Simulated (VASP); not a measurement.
Input of a VASP 6.6.1 run:

File INCAR:

```
SYSTEM = LaPdSeO
ALGO = Normal
EDIFF = 1E-6
ENCUT = 600
GGA = PE
GGA_COMPAT = .FALSE.
ISIF = 2
ISMEAR = -1
LASPH = .TRUE.
LCHARG = .FALSE.
LMAXMIX = 6
LREAL = .FALSE.
LWAVE = .FALSE.
NBANDS = 43
NELM = 200
PREC = Accurate
SIGMA = 0.0895
```

The input KPOINTS:

```
k-points
0
G
  5 5 2
  0 0 0
```

Contents of POSCAR:

```
LaPdSeO
1.0
    4.0820660000      0.0000000000      0.0000000000
    0.0000000000      4.0820660000      0.0000000000
    0.0000000000      0.0000000000      8.8298290000
Pd La Se O
2 2 2 2
Direct
    0.2500000000      0.7500000000      0.5000000000
    0.7500000000      0.2500000000      0.5000000000
    0.2500000000      0.2500000000      0.1398000000
    0.7500000000      0.7500000000      0.8602000000
    0.2500000000      0.2500000000      0.6698000000
    0.7500000000      0.7500000000      0.3302000000
    0.2500000000      0.7500000000      0.0000000000
    0.7500000000      0.2500000000      0.0000000000
```

Potentials or basis: VASP PAW PBE potentials, release 64 (Pd, La, Se, O).

Run with:

```bash
$ cat potpaw_PBE.64/Pd/POTCAR potpaw_PBE.64/La/POTCAR potpaw_PBE.64/Se/POTCAR potpaw_PBE.64/O/POTCAR > POTCAR
$ mpirun -np 1 vasp_std > vasp.out
```

Q: Predict the band gap on the k mesh.

A: Zero (bands 33 and 34 overlap by 1.02 eV).

Q: Predict the largest force.

A: 0.846 eV/Å.

Q: Predict the pressure.

A: 4.8 GPa.

Stress tensor (GPa, compression positive):
```
5.77 0.00 0.00
0.00 5.77 0.00
0.00 0.00 2.80
```

Caveat: the cell stands under pressure; spin-orbit coupling is left out, which moves the levels of the heavy elements.

Time and hardware: the PBE single point behind this (8 atoms in its input) needed 2.2 min on one MPI rank of Intel Xeon (Emerald Rapids). The host was shared with other jobs, which can slow a run.
